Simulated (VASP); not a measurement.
A run of VASP 6.6.1:

File INCAR:

```
SYSTEM = MgO
PREC = Accurate
ENCUT = 600
EDIFF = 1E-6
ISMEAR = 0
SIGMA = 0.02
LREAL = .False.
LASPH = .True.
NELM = 120
ALGO = Normal
ISIF = 2
LWAVE = .False.
LCHARG = .True.
GGA = PE
LELF = .True.
LVHAR = .True.
NBANDS = 11
GGA_COMPAT = .False.
```

KPOINTS

```
regular mesh
0
Gamma
  10 10 10
  0 0 0
```

File POSCAR:

```
MgO
1.0
    0.0000000000      2.1053674337      2.1053674337
    2.1053674337      0.0000000000      2.1053674337
    2.1053674337      2.1053674337      0.0000000000
Mg O
1 1
Direct
    0.0000000000      0.0000000000      0.0000000000
    0.5000000000      0.5000000000      0.5000000000
```

Potentials or basis: VASP PAW PBE potentials, release 64 (Mg, O).

Launch:

```sh
$ cat potpaw_PBE.64/Mg/POTCAR potpaw_PBE.64/O/POTCAR > POTCAR
$ mpirun -np 1 vasp_std > vasp.out
```

Hardware: 1 thread of Intel Xeon 8481C, with other jobs on the host.

How long does it take, and how much memory?

It took 6.3 s on 1 thread of Intel Xeon 8481C (shared host), peak memory 0.14 GiB. Counts: scf iterations 12, k points 47.
